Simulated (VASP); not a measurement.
# Si6CO16 (a cell with a defect) in VASP: single point with PBE

Aim: the single point of Si6CO16 (a cell with a defect) with PBE.

All numbers are computed with VASP 6.6.1; they aren't measurements. Logs are shortened: lines on timing, memory, paths and dates and some standing lists are left out, and cuts for length are marked.

**1. The cell of the first run**

The cell holds a defect, 23 atoms: a = 5.877 Å, b = 5.877 Å, c = 5.320 Å, α = 90.00°, β = 90.00°, γ = 90.00°.

**2. Single point, PBE**

Input file INCAR:

```
SYSTEM = Si6CO16
PREC = Accurate
ENCUT = 520
EDIFF = 1E-6
ISMEAR = -1
SIGMA = 0.02
LREAL = .False.
LASPH = .True.
NELM = 120
ALGO = Normal
ISIF = 2
LWAVE = .False.
LCHARG = .False.
GGA = PE
NBANDS = 79
GGA_COMPAT = .False.
```

Input file KPOINTS:

```
regular mesh
0
Gamma
  2 2 3
  0 0 0
```

Input file POSCAR:

```
Si6CO16
1.0
   -4.1560000000     -4.1560000000      0.0000000000
    4.1560000000     -4.1560000000      0.0000000000
    0.0000000000      0.0000000000      5.3202000000
Si C O
6 1 16
Direct
    0.4838950966      0.5056566090      0.0193165967
    0.4467293199      0.5022546339      0.5175107096
   -0.0059494337      0.0001122842     -0.0123394993
    0.4963758433      0.0036204532      0.2666009853
   -0.0094465379     -0.0043713881      0.5359465117
    0.4946769654      0.0059442997      0.7640425161
    0.1002969002      0.4069389298      0.2559175323
    0.1992195779      0.4601413017      0.0468846817
   -0.0085572922      0.2036116645      0.2581817086
    0.7909158237      0.5293288401      0.0103309890
    0.0122337664      0.8285434390      0.2594379557
    0.1691270370      0.4711046264      0.4783019026
   -0.0196608478      0.1944855318      0.7595111969
    0.8625767176      0.5671874921      0.2363524363
    0.0026262214      0.7963773388      0.7639113688
    0.6868292621     -0.0079605551      0.0159311659
    0.4817326176      0.6980697063      0.2740987033
    0.3044437641      0.0169255302      0.0156097283
    0.5275598003      0.3132596358      0.2786536831
    0.6877259952     -0.0109193560      0.5140152305
    0.4720232094      0.6940141730      0.7604700630
    0.3009874895      0.0168138006      0.5132382776
    0.5115557039      0.3164246092      0.7608611565
```

Potentials or basis: VASP PAW PBE potentials, release 64 (Si, C, O).

On the command line:

```bash
$ cat potpaw_PBE.64/Si/POTCAR potpaw_PBE.64/C/POTCAR potpaw_PBE.64/O/POTCAR > POTCAR
$ mpirun -np 1 vasp_std > vasp.out
```

OUTCAR:

```text
SYSTEM = Si6CO16
   PREC = Accurate
   ENCUT = 520
   EDIFF = 1E-6
   ISMEAR = -1
   LREAL = .False.
   LASPH = .True.
   NELM = 120
   ISIF = 2
   GGA = PE

 ion  position               nearest neighbor table
   1  0.484  0.506  0.019-   8 1.70  17 1.77  21 1.77  23 1.78  19 1.80  10 1.81  14 2.53   2 2.66
                             2 2.68
   2  0.447  0.502  0.518-  12 1.66  21 1.72  23 1.74  17 1.74  19 1.75   7 2.53   1 2.66   1 2.68

   3  0.994  0.000  0.988-  13 1.67  15 1.69  11 1.77  16 1.81  18 1.83   9 1.87   5 2.40   5 2.92

   4  0.496  0.004  0.267-  20 1.73  16 1.74  22 1.75  18 1.75  17 1.80  19 1.83   6 2.65   6 2.67

   5  0.991  0.996  0.536-  13 1.67  15 1.69  11 1.77  20 1.78  22 1.83   9 1.92   3 2.40   3 2.92

   6  0.495  0.006  0.764-  18 1.75  20 1.75  16 1.75  22 1.76  23 1.83  21 1.84   4 2.65   4 2.67

   7  0.100  0.407  0.256-   8 1.29  12 1.31   9 1.36  14 1.69   2 2.53
   8  0.199  0.460  0.047-   7 1.29   1 1.70
   9  0.991  0.204  0.258-   7 1.36   3 1.87   5 1.92
  10  0.791  0.529  0.010-  14 1.29   1 1.81
  11  0.012  0.829  0.259-   3 1.77   5 1.77  14 1.77
  12  0.169  0.471  0.478-   7 1.31   2 1.66
  13  0.980  0.194  0.760-   5 1.67   3 1.67
  14  0.863  0.567  0.236-  10 1.29   7 1.69  11 1.77   1 2.53
  15  0.003  0.796  0.764-   5 1.69   3 1.69
  16  0.687  0.992  0.016-   4 1.74   6 1.75   3 1.81
  17  0.482  0.698  0.274-   2 1.74   1 1.77   4 1.80
  18  0.304  0.017  0.016-   6 1.75   4 1.75   3 1.83
  19  0.528  0.313  0.279-   2 1.75   1 1.80   4 1.83
  20  0.688  0.989  0.514-   4 1.73   6 1.75   5 1.78
  21  0.472  0.694  0.760-   2 1.72   1 1.77   6 1.84
  22  0.301  0.017  0.513-   4 1.75   6 1.76   5 1.83
  23  0.512  0.316  0.761-   2 1.74   1 1.78   6 1.83

  LATTYP: Found a simple tetragonal cell.
 ALAT       =     5.8774715652
 C/A-ratio  =     0.9051851533

  Lattice vectors:

 A1 = (  -4.1560000000,  -4.1560000000,   0.0000000000)
 A2 = (   4.1560000000,  -4.1560000000,   0.0000000000)
 A3 = (   0.0000000000,   0.0000000000,   5.3202000000)

Analysis of symmetry for initial positions (statically):
=====================================================================
 Subroutine PRICEL returns:
 Original cell was already a primitive cell.

 Routine SETGRP: Setting up the symmetry group for a
 simple tetragonal supercell.

 Subroutine GETGRP returns: Found  1 space group operations
 (whereof  1 operations were pure point group operations)
 out of a pool of 16 trial point group operations.

The static configuration has the point symmetry C_1 .

Analysis of symmetry for dynamics (positions and initial velocities):
=====================================================================
 Subroutine PRICEL returns:
 Original cell was already a primitive cell.

 Routine SETGRP: Setting up the symmetry group for a
 simple tetragonal supercell.

 Subroutine GETGRP returns: Found  1 space group operations
 (whereof  1 operations were pure point group operations)
 out of a pool of 16 trial point group operations.

The dynamic configuration has the point symmetry C_1 .

 Subroutine INISYM returns: Found  1 space group operations
 (whereof  1 operations are pure point group operations),
 and found     1 'primitive' translations

----------------------------------------------------------------------------------------

                                     Primitive cell

  volume of cell :     183.7846

  direct lattice vectors                    reciprocal lattice vectors
    -4.156000000 -4.156000000  0.000000000    -0.120307988 -0.120307988  0.000000000
     4.156000000 -4.156000000  0.000000000     0.120307988 -0.120307988  0.000000000
     0.000000000  0.000000000  5.320200000     0.000000000  0.000000000  0.187962859

  length of vectors
     5.877471565  5.877471565  5.320200000     0.170141189  0.170141189  0.187962859

  position of ions in fractional coordinates (direct lattice)
     0.483895097  0.505656609  0.019316597
     0.446729320  0.502254634  0.517510710
     0.994050566  0.000112284  0.987660501
     0.496375843  0.003620453  0.266600985
     0.990553462  0.995628612  0.535946512
     0.494676965  0.005944300  0.764042516
[... 15 lines left out ...]
     0.300987490  0.016813801  0.513238278
     0.511555704  0.316424609  0.760861156

  ion indices of the primitive-cell ions
   primitive index   ion index
                 1           1
                 2           2
                 3           3
                 4           4
                 5           5
                 6           6
[... 15 lines left out ...]
                22          22
                23          23

----------------------------------------------------------------------------------------

 KPOINTS: regular mesh

Automatic generation of k-mesh.
 Grid dimensions read from file:
 generate k-points for:    2    2    3

 Generating k-lattice:

  Cartesian coordinates                     Fractional coordinates (reciprocal lattice)
    -0.060153994 -0.060153994  0.000000000     0.500000000  0.000000000  0.000000000
     0.060153994 -0.060153994  0.000000000     0.000000000  0.500000000  0.000000000
     0.000000000  0.000000000  0.062654286     0.000000000  0.000000000  0.333333333

  Length of vectors
     0.085070594  0.085070594  0.062654286

  Shift w.r.t. Gamma in fractional coordinates (k-lattice)
     0.000000000  0.000000000  0.000000000

 Subroutine IBZKPT returns following result:
 ===========================================

 Found      8 irreducible k-points:

 Following reciprocal coordinates:
            Coordinates               Weight
  0.000000  0.000000  0.000000      1.000000
  0.500000  0.000000  0.000000      1.000000
  0.000000  0.500000  0.000000      1.000000
  0.500000  0.500000  0.000000      1.000000
  0.000000  0.000000  0.333333      2.000000
  0.500000  0.000000  0.333333      2.000000
  0.000000  0.500000  0.333333      2.000000
  0.500000  0.500000  0.333333      2.000000
   k-points           NKPTS =      8   k-points in BZ     NKDIM =      8   number of bands    NBANDS=     79
   number of dos      NEDOS =    301   number of ions     NIONS =     23
   total plane-waves  NPLWV =  92160
   dimension x,y,z NGX =    48 NGY =   48 NGZ =   40
   dimension x,y,z NGXF=    96 NGYF=   96 NGZF=   80
   ions per type =               6   1  16
   NGX,Y,Z   is equivalent  to a cutoff of  13.58, 13.58, 12.50 a.u.
   NGXF,Y,Z  is equivalent  to a cutoff of  27.15, 27.15, 25.00 a.u.
 SYSTEM =  Si6CO16
   PREC   = accura    normal or accurate (medium, high low for compatibility)
   ISTART =      0    job   : 0-new  1-cont  2-samecut
   ICHARG =      2    charge: 1-file 2-atom 10-const
   ISPIN  =      1    spin polarized calculation?
   LNONCOLLINEAR =      F non collinear calculations
   LSORBIT =      F    spin-orbit coupling
   LASPH  =      T    aspherical Exc in radial PAW
   ENCUT  =  520.0 eV  38.22 Ry    6.18 a.u.  10.93 10.93  9.89*2*pi/ulx,y,z
   NELM   =    120;   NELMIN=  2; NELMDL= -5     # of ELM steps
   EDIFF  = 0.1E-05   stopping-criterion for ELM
   LREAL  =      F    real-space projection
   EDIFFG = 0.1E-04   stopping-criterion for IOM
   NSW    =      0    number of steps for IOM
   IBRION =     -1    ionic relax: 0-MD 1-quasi-New 2-CG
   NFREE  =      0    steps in history (QN), initial steepest desc. (CG)
   ISIF   =      2    stress and relaxation
   ISYM   =      2    0-nonsym 1-usesym 2-fastsym
   POTIM  = 0.5000    time-step for ionic-motion
   TEBEG  =    0.0;   TEEND  =   0.0 temperature during run
   PSTRESS=    0.0 pullay stress
   NELECT =     124.0000    total number of electrons
   NUPDOWN=      -1.0000    fix difference up-down
   EMIN   =  10.00;   EMAX   =-10.00  energy-range for DOS
   EFERMI =   0.00;   METHOD = LEGACY
   ISMEAR =    -1;   SIGMA  =   0.02  broadening in eV -4-tet -1-fermi 0-gaus
   EFERMI_NEDOS =   21; number of points for ismear=-14 and -15
   IALGO  =     38    algorithm
   IMIX   =      4    mixing-type and parameters
     AMIX     =   0.40;   BMIX     =  1.00
     AMIX_MAG =   1.60;   BMIX_MAG =  1.00
  volume/ion in A,a.u.               =       7.99        53.92
  Fermi-wavevector in a.u.,A,eV,Ry     =   1.435861  2.713384 28.051086  2.061697
  Thomas-Fermi vector in A             =   2.555113
   LORBIT       =      0    0 simple, 1 ext, 2 COOP (PROOUT), +10 PAW based schemes
   GGA     = PE    functional components
[... 5 lines left out ...]
 non-spin polarized calculation
  energy-cutoff  :      520.00
  volume of cell :      183.78
 maximum number of plane-waves:      4996
 NGX is ok and might be reduce to    48

 number of electron     123.9999983 magnetization

 Free energy of the ion-electron system (eV)
  ---------------------------------------------------
  ext. energy  EPLUGINS =         0.00000000
  ---------------------------------------------------
  free energy    TOTEN  =      -164.53142791 eV

  energy without entropy =     -164.53113172  energy(sigma->0) =     -164.53127981

 E-fermi :   6.9787     XC(G=0): -11.8230

 val. band max:        6.8569562037   @ k =   0.0000   0.0000   0.0000
 cond. band min:       7.0806173195   @ k =   0.5000   0.5000   0.0000
 fundamental gap:      0.2236611158
 Fermi energy:         6.9787159023

 k-point     1 :       0.0000    0.0000    0.0000
  band No.  band energies     occupation
      1     -19.4359      2.00000
      2     -16.7332      2.00000
      3     -15.2854      2.00000
      4     -14.5375      2.00000
      5     -13.8065      2.00000
      6     -13.5094      2.00000
[... 66 lines left out ...]
     73      15.8700      0.00000
     74      16.4109      0.00000

 k-point     2 :       0.5000    0.0000    0.0000
  band No.  band energies     occupation
      1     -19.4030      2.00000
      2     -16.8510      2.00000
      3     -15.2434      2.00000
      4     -14.2727      2.00000
      5     -13.7961      2.00000
      6     -13.5916      2.00000
[... 66 lines left out ...]
     73      15.7878      0.00000
     74      16.2097      0.00000

 k-point     3 :       0.0000    0.5000    0.0000
  band No.  band energies     occupation
      1     -19.4185      2.00000
      2     -16.7096      2.00000
      3     -15.2535      2.00000
      4     -14.6138      2.00000
      5     -13.9083      2.00000
      6     -13.7498      2.00000
[... 66 lines left out ...]
     73      15.6521      0.00000
     74      15.8388      0.00000

 k-point     4 :       0.5000    0.5000    0.0000
  band No.  band energies     occupation
      1     -19.3889      2.00000
      2     -16.8065      2.00000
      3     -14.9076      2.00000
      4     -14.8564      2.00000
      5     -14.0812      2.00000
      6     -13.7530      2.00000
[... 66 lines left out ...]
     73      15.8950      0.00000
     74      15.9163      0.00000

 k-point     5 :       0.0000    0.0000    0.3333
  band No.  band energies     occupation
      1     -19.4293      2.00000
      2     -16.6849      2.00000
      3     -15.0831      2.00000
      4     -14.3926      2.00000
      5     -14.3082      2.00000
      6     -13.6818      2.00000
[... 66 lines left out ...]
     73      16.7364      0.00000
     74      16.9732      0.00000

 k-point     6 :       0.5000    0.0000    0.3333
  band No.  band energies     occupation
      1     -19.4001      2.00000
      2     -16.7812      2.00000
      3     -15.0342      2.00000
      4     -14.4123      2.00000
      5     -14.0394      2.00000
      6     -13.7172      2.00000
[... 66 lines left out ...]
     73      16.8316      0.00000
     74      16.9763      0.00000

 k-point     7 :       0.0000    0.5000    0.3333
  band No.  band energies     occupation
      1     -19.4135      2.00000
      2     -16.6712      2.00000
      3     -14.9715      2.00000
      4     -14.5164      2.00000
      5     -14.1522      2.00000
      6     -13.8883      2.00000
[... 66 lines left out ...]
     73      16.4596      0.00000
     74      16.7088      0.00000

 k-point     8 :       0.5000    0.5000    0.3333
  band No.  band energies     occupation
      1     -19.3870      2.00000
      2     -16.7524      2.00000
      3     -14.7204      2.00000
      4     -14.5506      2.00000
      5     -14.3166      2.00000
      6     -13.7510      2.00000
[... 66 lines left out ...]
     73      16.4777      0.00000
     74      16.7255      0.00000
 [bands above 74 left out]

------------------------ aborting loop because EDIFF is reached ----------------------------------------

  FORCE on cell =-STRESS in cart. coord.  units (eV):
  Direction    XX          YY          ZZ          XY          YZ          ZX
  --------------------------------------------------------------------------------------
  -------------------------------------------------------------------------------------
  Total       27.5139871     25.8299671     13.4651818      3.4859774     -0.3365570     -1.0377467
  in kB      239.8584814    225.1777129    117.3853159     30.3896791     -2.9340001     -9.0467570
  external PRESSURE =     194.1405034 kB  Pullay stress =       0.0000000 kB

 VOLUME and BASIS-vectors are now :
 -----------------------------------------------------------------------------
  energy-cutoff  :      520.00
  volume of cell :      183.78
      direct lattice vectors                 reciprocal lattice vectors
    -4.156000000 -4.156000000  0.000000000    -0.120307988 -0.120307988  0.000000000
     4.156000000 -4.156000000  0.000000000     0.120307988 -0.120307988  0.000000000
     0.000000000  0.000000000  5.320200000     0.000000000  0.000000000  0.187962859

 POSITION                                       TOTAL-FORCE (eV/Angst)
 -----------------------------------------------------------------------------------
      0.09044     -4.11258      0.10277        -0.005131     -0.004930     -0.048992
      0.23076     -3.94398      2.75326        -0.010031     -0.036284      0.046015
     -4.13081     -4.13174      5.25455        -0.005996      0.002413      0.128854
     -2.04789     -2.07798      1.41837        -0.013169     -0.003724      0.002750
      0.02109     -8.25457      2.85134        -0.004030      0.006984     -0.139926
     -2.03117     -2.08058      4.06486        -0.016082     -0.007772     -0.014600
[... 15 lines left out ...]
     -1.18103     -1.32078      2.73053         0.023178      0.019250      0.003934
     -0.81096     -3.44109      4.04793        -0.009033      0.011502      0.007325
 -----------------------------------------------------------------------------------
    total drift:                               -0.000658     -0.001180     -0.000694

  FREE ENERGIE OF THE ION-ELECTRON SYSTEM (eV)
  ---------------------------------------------------
  free  energy   TOTEN  =      -164.5314279066 eV

  energy  without entropy=     -164.5311317154  energy(sigma->0) =     -164.53127981
```

Wall time 2.8 min (1 thread of Intel Xeon 8481C, shared host); peak memory 0.32 GiB.

What came out:

- Free energy: -164.5314 eV
- Pressure: 19.4 GPa
- Largest force: 0.562 eV/Å
- Band gap on the k mesh: 0.22 eV

Forces in eV/Å, atoms in the order of the input:
```
Si  -0.005 -0.005 -0.049
Si  -0.010 -0.036  0.046
Si  -0.006  0.002  0.129
Si  -0.013 -0.004  0.003
Si  -0.004  0.007 -0.140
Si  -0.016 -0.008 -0.015
C    0.143  0.078  0.024
O   -0.040 -0.110 -0.157
O   -0.079  0.145  0.008
O    0.074  0.211 -0.515
O    0.014 -0.005  0.012
O    0.000 -0.051  0.132
O    0.072 -0.066 -0.003
O   -0.098 -0.221  0.504
O   -0.062  0.059  0.012
O   -0.009 -0.012  0.004
O    0.011 -0.017 -0.006
O    0.019  0.015  0.004
O   -0.008  0.023 -0.012
O   -0.013 -0.018  0.001
O    0.015 -0.019  0.007
O    0.023  0.019  0.004
O   -0.009  0.012  0.007
```

Stress tensor (GPa, compression positive):
```
23.99  3.04 -0.90
 3.04 22.52 -0.29
-0.90 -0.29 11.74
```

Caveat: the k points lie up to 0.53 Å⁻¹ apart.
